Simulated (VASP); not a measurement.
# NbP (I4_1md) in VASP: further runs

NbP is run at these levels: RPBE, PBE, PBEsol; tasks: single point.

Everything below comes from runs of VASP 6.6.1. Logs are shortened: lines on timing, memory, paths and dates and some standing lists are left out, and cuts for length are marked.

### 1 The cell of the first run

The structure is tetragonal, space group I4_1md (No. 109). Conventional cell: a = 3.350 Å, b = 3.350 Å, c = 11.480 Å, α = 90.00°, β = 90.00°, γ = 90.00°. Nb (site symmetry 2mm) has 6 P at 2.55 Å and 8 Nb at 3.32 to 3.35 Å within 3.4 Å. Within 3.4 Å of P (site symmetry 2mm) lie 6 Nb at 2.55 Å and 8 P at 3.32 to 3.35 Å.

### 2 Single point, RPBE

The input, INCAR:

```
SYSTEM = NbP
PREC     = Accurate       ! precision mode
ENCUT    = 520            ! plane-wave cutoff, eV
EDIFF    = 1E-7           ! SCF threshold, eV
ISMEAR   = 0              ! smearing method
SIGMA    = 0.1            ! smearing width, eV
LREAL    = .False.        ! projectors in reciprocal space
LASPH    = .True.         ! aspherical terms in the spheres
NELM     = 80             ! most SCF steps
ALGO     = Normal         ! electronic algorithm
ISIF     = 2              ! what is computed and relaxed
LWAVE    = .False.        ! write WAVECAR
LCHARG   = .True.         ! write CHGCAR
GGA      = RP             ! functional
LELF     = .True.         ! ELF
LVHAR    = .True.       
NBANDS   = 26             ! bands
```

The input, KPOINTS:

```
Automatic mesh
0
Gamma
  11 11 11
  0 0 0
```

The input, POSCAR:

```
NbP
1.0
   -1.6749232544      1.6749232544      5.7401081759
    1.6749232544     -1.6749232544      5.7401081759
    1.6749232544      1.6749232544     -5.7401081759
Nb P
2 2
Direct
    0.2498808000      0.7498808000      0.5000000000
    0.4998808000      0.4998808000      0.0000000000
    0.8327477700      0.3327477700      0.5000000000
    0.0827477700      0.0827477700      0.0000000000
```

Potentials or basis: VASP PAW PBE potentials, release 64 (Nb_sv, P).

Command:

```console
cat potpaw_PBE.64/Nb_sv/POTCAR potpaw_PBE.64/P/POTCAR > POTCAR
mpirun -np 1 vasp_std > vasp.out
```

OUTCAR:

```text
SYSTEM = NbP
   PREC = Accurate
   ENCUT = 520
   EDIFF = 1E-7
   ISMEAR = 0
   LREAL = .False.
   LASPH = .True.
   NELM = 80
   ISIF = 2
   GGA = RP

 ion  position               nearest neighbor table
   1  0.250  0.750  0.500-   4 2.55   4 2.55   3 2.55   3 2.55   3 2.55   3 2.55
   2  0.500  0.500  0.000-   3 2.55   3 2.55   4 2.55   4 2.55   4 2.55   4 2.55
   3  0.833  0.333  0.500-   2 2.55   2 2.55   1 2.55   1 2.55   1 2.55   1 2.55
   4  0.083  0.083  0.000-   1 2.55   1 2.55   2 2.55   2 2.55   2 2.55   2 2.55

  LATTYP: Found a body centered tetragonal cell.
 ALAT       =     3.3498465088
 C/A-ratio  =     3.4270872775

  Lattice vectors:

 A1 = (  -1.6749232544,   1.6749232544,   5.7401081759)
 A2 = (   1.6749232544,  -1.6749232544,   5.7401081759)
 A3 = (   1.6749232544,   1.6749232544,  -5.7401081759)

Analysis of symmetry for initial positions (statically):
=====================================================================
 Subroutine PRICEL returns:
 Original cell was already a primitive cell.

 Routine SETGRP: Setting up the symmetry group for a
 body centered tetragonal supercell.

 Subroutine GETGRP returns: Found  8 space group operations
 (whereof  4 operations were pure point group operations)
 out of a pool of 16 trial point group operations.

The static configuration has the point symmetry C_2v.
 The point group associated with its full space group is C_4v.

Analysis of symmetry for dynamics (positions and initial velocities):
=====================================================================
 Subroutine PRICEL returns:
 Original cell was already a primitive cell.

 Routine SETGRP: Setting up the symmetry group for a
 body centered tetragonal supercell.

 Subroutine GETGRP returns: Found  8 space group operations
 (whereof  4 operations were pure point group operations)
 out of a pool of 16 trial point group operations.

The dynamic configuration has the point symmetry C_2v.
 The point group associated with its full space group is C_4v.

 Subroutine INISYM returns: Found  8 space group operations
 (whereof  4 operations are pure point group operations),
 and found     1 'primitive' translations

----------------------------------------------------------------------------------------

                                     Primitive cell

  volume of cell :      64.4125

  direct lattice vectors                    reciprocal lattice vectors
    -1.674923254  1.674923254  5.740108176     0.000000000  0.298521140  0.087106372
     1.674923254 -1.674923254  5.740108176     0.298521140  0.000000000  0.087106372
     1.674923254  1.674923254 -5.740108176     0.298521140  0.298521140  0.000000000

  length of vectors
     6.209635874  6.209635874  6.209635874     0.310970081  0.310970081  0.422172645

  position of ions in fractional coordinates (direct lattice)
     0.249880800  0.749880800  0.500000000
     0.499880800  0.499880800  0.000000000
     0.832747770  0.332747770  0.500000000
     0.082747770  0.082747770  0.000000000

  ion indices of the primitive-cell ions
   primitive index   ion index
                 1           1
                 2           2
                 3           3
                 4           4

----------------------------------------------------------------------------------------

 KPOINTS: Automatic mesh

Automatic generation of k-mesh.
 Grid dimensions read from file:
 generate k-points for:   11   11   11

 Generating k-lattice:

  Cartesian coordinates                     Fractional coordinates (reciprocal lattice)
     0.000000000  0.027138285  0.007918761     0.090909091  0.000000000 -0.000000000
     0.027138285  0.000000000  0.007918761     0.000000000  0.090909091 -0.000000000
     0.027138285  0.027138285  0.000000000     0.000000000  0.000000000  0.090909091

  Length of vectors
     0.028270007  0.028270007  0.038379331

  Shift w.r.t. Gamma in fractional coordinates (k-lattice)
     0.000000000  0.000000000  0.000000000

 Subroutine IBZKPT returns following result:
 ===========================================

 Found    126 irreducible k-points:

 Following reciprocal coordinates:
            Coordinates               Weight
  0.000000  0.000000  0.000000      1.000000
  0.090909  0.000000 -0.000000      8.000000
  0.181818 -0.000000  0.000000      8.000000
  0.272727 -0.000000  0.000000      8.000000
  0.363636 -0.000000  0.000000      8.000000
  0.454545  0.000000  0.000000      8.000000
[... 16 lines left out ...]
 -0.272727  0.181818  0.000000     16.000000
 -0.181818  0.181818  0.000000      4.000000
 [... further k-points ...]
   k-points           NKPTS =    126   k-points in BZ     NKDIM =    126   number of bands    NBANDS=     26
   number of dos      NEDOS =    301   number of ions     NIONS =      4
   total plane-waves  NPLWV = 110592
   dimension x,y,z NGX =    48 NGY =   48 NGZ =   48
   dimension x,y,z NGXF=    96 NGYF=   96 NGZF=   96
   ions per type =               2   2
[... 37 lines left out ...]
   GGA     = RP    functional components
   LHFCALC =     F    Hartree Fock is set to
   AEXX    =    0.0000 exact exchange contribution
   IVDW    =     0    specifies the selected vdW correction
   LEPSILON=     F    determine dielectric tensor
   LRPA    =     F    only Hartree local field effects (RPA)
 non-spin polarized calculation
 Gauss-broadening in eV      SIGMA  =   0.10
  energy-cutoff  :      520.00
  volume of cell :       64.41
 maximum number of plane-waves:      1751
 NGX is ok and might be reduce to    48
   NGX = 23   NGY = 23   NGZ = 23

 number of electron      35.9999999 magnetization

 Free energy of the ion-electron system (eV)
  ---------------------------------------------------
  ext. energy  EPLUGINS =         0.00000000
  ---------------------------------------------------
  free energy    TOTEN  =       -33.49383877 eV

  energy without entropy =      -33.49058864  energy(sigma->0) =      -33.49221371

 E-fermi :  10.6373     XC(G=0): -11.9387

 val. band max:       10.6240897395   @ k =  -0.0909   0.4545   0.0909
 cond. band min:      10.6602044925   @ k =  -0.0909  -0.4545   0.0909
 fundamental gap:      0.0361147530
 Fermi energy:        10.6373268893

 k-point     1 :       0.0000    0.0000    0.0000
  band No.  band energies     occupation
      1     -44.3383      2.00000
      2     -44.3016      2.00000
      3     -20.5958      2.00000
      4     -20.3962      2.00000
      5     -20.3962      2.00000
      6     -20.2569      2.00000
[... 18 lines left out ...]
     25      14.7008      0.00000
     26      14.7008      0.00000

 k-point     2 :       0.0909    0.0000   -0.0000
  band No.  band energies     occupation
      1     -44.3363      2.00000
      2     -44.3008      2.00000
      3     -20.5884      2.00000
      4     -20.4180      2.00000
      5     -20.3945      2.00000
      6     -20.2787      2.00000
[... 18 lines left out ...]
     25      14.7219      0.00000
     26      15.0898      0.00000

 k-point     3 :       0.1818   -0.0000    0.0000
  band No.  band energies     occupation
      1     -44.3311      2.00000
      2     -44.2988      2.00000
      3     -20.5712      2.00000
      4     -20.4723      2.00000
      5     -20.3899      2.00000
      6     -20.3324      2.00000
[... 18 lines left out ...]
     25      15.1330      0.00000
     26      15.9129      0.00000

 k-point     4 :       0.2727   -0.0000    0.0000
  band No.  band energies     occupation
      1     -44.3239      2.00000
      2     -44.2965      2.00000
      3     -20.5820      2.00000
      4     -20.5096      2.00000
      5     -20.3961      2.00000
      6     -20.3837      2.00000
[... 18 lines left out ...]
     25      15.3627      0.00000
     26      16.6501      0.00000
[... 496 lines left out ...]
      1     -44.3118      2.00000
      2     -44.2901      2.00000
      3     -20.6269      2.00000
      4     -20.5017      2.00000
      5     -20.4523      2.00000
      6     -20.4265      2.00000
[... 18 lines left out ...]
     25      15.2354      0.00000
     26      16.8449      0.00000

 k-point    23 :      -0.2727    0.1818    0.0000
  band No.  band energies     occupation
      1     -44.3187      2.00000
      2     -44.2919      2.00000
      3     -20.5702      2.00000
      4     -20.5081      2.00000
      5     -20.4505      2.00000
      6     -20.3899      2.00000
[... 18 lines left out ...]
     25      15.2994      0.00000
     26      16.4215      0.00000

 k-point    24 :      -0.1818    0.1818    0.0000
  band No.  band energies     occupation
      1     -44.3253      2.00000
      2     -44.2947      2.00000
      3     -20.5593      2.00000
      4     -20.4757      2.00000
      5     -20.4515      2.00000
      6     -20.3319      2.00000
[... 18 lines left out ...]
     25      14.8087      0.00000
     26      16.0207      0.00000

 [... further k-points ...]

------------------------ aborting loop because EDIFF is reached ----------------------------------------

  FORCE on cell =-STRESS in cart. coord.  units (eV):
  Direction    XX          YY          ZZ          XY          YZ          ZX
  --------------------------------------------------------------------------------------
  -------------------------------------------------------------------------------------
  Total        0.4604478      0.4604478      0.2500577      0.0000000      0.0000000      0.0000000
  in kB       11.4530473     11.4530473      6.2198650      0.0000000      0.0000000      0.0000000
  external PRESSURE =       9.7086532 kB  Pullay stress =       0.0000000 kB

 VOLUME and BASIS-vectors are now :
 -----------------------------------------------------------------------------
  energy-cutoff  :      520.00
  volume of cell :       64.41
      direct lattice vectors                 reciprocal lattice vectors
    -1.674923254  1.674923254  5.740108176     0.000000000  0.298521140  0.087106372
     1.674923254 -1.674923254  5.740108176     0.298521140  0.000000000  0.087106372
     1.674923254  1.674923254 -5.740108176     0.298521140  0.298521140  0.000000000

 POSITION                                       TOTAL-FORCE (eV/Angst)
 -----------------------------------------------------------------------------------
      1.67492      0.00000      2.86869         0.000000      0.000000      0.014512
      0.00000      0.00000      5.73874        -0.000000     -0.000000      0.014512
      0.00000      1.67492      3.82002         0.000000     -0.000000     -0.014512
      0.00000      0.00000      0.94996        -0.000000      0.000000     -0.014512
 -----------------------------------------------------------------------------------
    total drift:                               -0.000000     -0.000000      0.000150

  FREE ENERGIE OF THE ION-ELECTRON SYSTEM (eV)
  ---------------------------------------------------
  free  energy   TOTEN  =       -33.4938387742 eV

  energy  without entropy=      -33.4905886434  energy(sigma->0) =      -33.49221371
```

Wall time 10 min (1 thread of Intel Xeon Platinum 8259CL at 2.50GHz (Skylake/Cascade Lake), shared host); peak memory 0.43 GiB.

Results:

| Quantity | Value |
| --- | --- |
| Free energy | -33.4938 eV |
| Pressure | 1.0 GPa |
| Largest force | 0.015 eV/Å |
| Band gap on the k mesh | zero (filled and empty bands touch) |

Forces on the atoms (eV/Å):
```
Nb   0.000  0.000  0.015
Nb   0.000  0.000  0.015
P    0.000  0.000 -0.015
P    0.000  0.000 -0.015
```

Stress tensor (GPa, compression positive):
```
1.15 0.00 0.00
0.00 1.15 0.00
0.00 0.00 0.62
```

Caveat: the PAW data sets were made with another functional, which shifts forces and pressure a little.

### 3 Single point, PBE

The input, INCAR:

```
SYSTEM = NbP
PREC = Accurate
ENCUT = 520
EDIFF = 1E-6
ISMEAR = 0
SIGMA = 0.05
LREAL = .False.
LASPH = .True.
NELM = 100
ALGO = Normal
ISIF = 2
LWAVE = .False.
LCHARG = .False.
GGA = PE
NBANDS = 26
```

The input, KPOINTS:

```
regular mesh
0
Gamma
  11 11 11
  0 0 0
```

POSCAR is that of step 2.

Potentials or basis: VASP PAW PBE potentials, release 64 (Nb_sv, P).

Command:

```console
cat potpaw_PBE.64/Nb_sv/POTCAR potpaw_PBE.64/P/POTCAR > POTCAR
mpirun -np 1 vasp_std > vasp.out
```

Run time: 8.5 min. Hardware: 1 thread of Intel Xeon Platinum 8259CL at 2.50GHz (Skylake/Cascade Lake), shared host; peak memory 0.43 GiB.

It converged, with:

```yaml
Free_energy: -35.3137 eV
Pressure: -1.5 GPa
Largest_force: 0.018 eV/Å
Band_gap_on_the_k_mesh: zero (filled and empty bands touch)
```

Forces in eV/Å, atoms in the order of the input:
```
Nb   0.000  0.000  0.018
Nb   0.000  0.000  0.018
P    0.000  0.000 -0.018
P    0.000  0.000 -0.018
```

Stress tensor (GPa, compression positive):
```
-1.34  0.00  0.00
 0.00 -1.34  0.00
 0.00  0.00 -1.72
```

Levels at points of the mesh, in eV from the Fermi level:
| k point | band 14 | band 15 | band 16 | band 17 | band 18 | band 19 | band 20 | band 21 | band 22 | band 23 |
| --- | --- | --- | --- | --- | --- | --- | --- | --- | --- | --- |
| (0.00, 0.00, 0.00) | -2.23 | -2.13 | -1.71 | -1.36 | -1.36 | 0.83 | 1.59 | 2.64 | 3.13 | 3.13 |

### 4 Single point, PBEsol (volume scaled by 1.02)

The input, INCAR:

```
SYSTEM = NbP
PREC = Accurate ; ENCUT = 520
EDIFF = 1E-6 ; ISMEAR = -1
SIGMA = 0.05 ; LREAL = .False.
LASPH = .True. ; NELM = 100
ALGO = Normal ; ISIF = 2
LWAVE = .False. ; LCHARG = .True.
GGA = PS ; LELF = .True.
LVHAR = .True. ; NBANDS = 26
```

KPOINTS is that of step 3.

The input, POSCAR:

```
NbP
1.0
   -1.6860157846      1.6860157846      5.7781232452
    1.6860157846     -1.6860157846      5.7781232452
    1.6860157846      1.6860157846     -5.7781232452
Nb P
2 2
Direct
    0.2498808000      0.7498808000      0.5000000000
    0.4998808000      0.4998808000      0.0000000000
    0.8327477700      0.3327477700      0.5000000000
    0.0827477700      0.0827477700      0.0000000000
```

Command:

```console
cat potpaw_PBE.64/Nb_sv/POTCAR potpaw_PBE.64/P/POTCAR > POTCAR
mpirun -np 1 vasp_std > vasp.out
```

Run time: 8.2 min. Hardware: 1 thread of AMD EPYC 7R13 (Zen 3), shared host; peak memory 0.41 GiB.

It converged, with:

- Free energy: -37.7251 eV
- Pressure: -9.9 GPa
- Largest force: 0.010 eV/Å
- Band gap on the k mesh: zero (filled and empty bands touch)

Forces on the atoms (eV/Å):
```
Nb   0.000  0.000  0.010
Nb   0.000  0.000  0.010
P    0.000  0.000 -0.010
P    0.000  0.000 -0.010
```

Stress tensor (GPa, compression positive):
```
-10.04   0.00   0.00
  0.00 -10.04   0.00
  0.00   0.00  -9.72
```

Levels at points of the mesh, in eV from the Fermi level:
```
           k point  band 16  band 17  band 18  band 19  band 20  band 21
(0.00, 0.00, 0.00)    -1.68    -1.34    -1.34     0.81     1.55     2.58
```

Caveat: the cell differs from its parent crystal (volume scaled by 1.02); the PAW data sets were made with another functional, which shifts forces and pressure a little.

### 5 Single point, PBEsol (volume scaled by 1.04)

The input, INCAR:

```
PREC = Accurate
ENCUT = 520
EDIFF = 1E-6
ISMEAR = -1
SIGMA = 0.05
LREAL = False
LASPH = True
NELM = 80
ALGO = Normal
ISIF = 2
LWAVE = False
LCHARG = False
GGA = PS
NBANDS = 26
```

The input, KPOINTS:

```
regular mesh
0
Gamma
  11 11 11
```

The input, POSCAR:

```
NbP
1.0
   -1.6969642459      1.6969642459      5.8156445774
    1.6969642459     -1.6969642459      5.8156445774
    1.6969642459      1.6969642459     -5.8156445774
Nb P
2 2
Direct
    0.2498808000      0.7498808000      0.5000000000
    0.4998808000      0.4998808000      0.0000000000
    0.8327477700      0.3327477700      0.5000000000
    0.0827477700      0.0827477700      0.0000000000
```

Command:

```console
cat potpaw_PBE.64/Nb_sv/POTCAR potpaw_PBE.64/P/POTCAR > POTCAR
mpirun -np 1 vasp_std > vasp.out
```

Wall time 12 min (1 thread of AMD EPYC 7R13 (Zen 3), shared host); peak memory 0.4 GiB.

It converged, with:

```yaml
Free_energy: -37.6338 eV
Pressure: -12.9 GPa
Largest_force: 0.004 eV/Å
Band_gap_on_the_k_mesh: zero (filled and empty bands overlap)
```

Forces on the atoms (eV/Å):
```
Nb   0.000  0.000  0.004
Nb   0.000  0.000  0.004
P    0.000  0.000 -0.004
P    0.000  0.000 -0.004
```

Stress tensor (GPa, compression positive):
```
-13.19   0.00   0.00
  0.00 -13.19   0.00
  0.00   0.00 -12.38
```

Levels at points of the mesh, in eV from the Fermi level:
| k point | band 14 | band 15 | band 16 | band 17 | band 18 | band 19 | band 20 | band 21 | band 22 | band 23 |
| --- | --- | --- | --- | --- | --- | --- | --- | --- | --- | --- |
| (0.00, 0.00, 0.00) | -2.17 | -2.04 | -1.64 | -1.33 | -1.33 | 0.79 | 1.51 | 2.51 | 2.98 | 2.98 |

Caveat: the cell differs from its parent crystal (volume scaled by 1.04); the PAW data sets were made with another functional, which shifts forces and pressure a little.

### 6 Single point, PBE

This run uses another cell than the first one, of 16.01 Å³/atom, 0.994 times its volume.

The input, INCAR:

```
ALGO = Normal
EDIFF = 1E-6
ENCUT = 520
GGA = PE
ISIF = 2
ISMEAR = -1
LASPH = True
LCHARG = False
LREAL = False
LWAVE = False
NBANDS = 26
NELM = 100
PREC = Accurate
SIGMA = 0.05
```

The input, KPOINTS:

```
k-points
0
Gamma
  11 11 11
```

The input, POSCAR:

```
NbP
1.0
   -1.6735361323      1.6735361323      5.7147473488
    1.6735361323     -1.6735361323      5.7147473488
    1.6735361323      1.6735361323     -5.7147473488
Nb P
2 2
Direct
    0.2500363091      0.7500363091      0.5000000000
    0.5000363091      0.5000363091      0.0000000000
    0.8325922609      0.3325922609      0.5000000000
    0.0825922609      0.0825922609      0.0000000000
```

Potentials or basis: VASP PAW PBE potentials, release 64 (Nb_sv, P).

Command:

```console
cat potpaw_PBE.64/Nb_sv/POTCAR potpaw_PBE.64/P/POTCAR > POTCAR
mpirun -np 1 vasp_std > vasp.out
```

Wall time 6.3 min (1 thread of Intel Xeon Platinum 8375C at 2.90GHz (Ice Lake), shared host); peak memory 0.43 GiB.

The run converged. Its results:

- Free energy: -35.3183 eV
- Pressure: -0.4 GPa

Levels at points of the mesh, in eV from the Fermi level:
```tsv
k point	band 16	band 17	band 18	band 19	band 20	band 21
(0.00, 0.00, 0.00)	-1.70	-1.36	-1.36	0.82	1.60	2.68
```

### 7 Overview

| level | cell | smearing | gap on the mesh (eV) | pressure (GPa) | largest force (eV/Å) |
| --- | --- | --- | --- | --- | --- |
| RPBE | a = 6.210 Å, angles 148.7, 148.7, 44.8°, 4 atoms | gaussian 0.1 eV | none | 1.0 | 0.01 |
| PBE | a = 6.210 Å, angles 148.7, 148.7, 44.8°, 4 atoms | gaussian 0.05 eV | none | -1.5 | 0.02 |
| PBEsol | a = 6.251 Å, angles 148.7, 148.7, 44.8°, 4 atoms | fermi-dirac 0.05 eV | none | -9.9 | 0.01 |
| PBEsol | a = 6.291 Å, angles 148.7, 148.7, 44.8°, 4 atoms | fermi-dirac 0.05 eV | none | -12.9 | - |
| PBE | a = 6.185 Å, angles 148.6, 148.6, 45.0°, 4 atoms | fermi-dirac 0.05 eV | - | -0.4 | - |

Alike in all rows: task single point; potentials or basis VASP PAW PBE potentials, release 64 (Nb_sv, P); no spin polarisation; k mesh 11 × 11 × 11; cutoff (eV) 520.

Caveats: the PAW data sets were made with another functional, which shifts forces and pressure a little (some runs).

Total energies depend on the potentials used, so only differences within one code and one set of settings carry meaning.
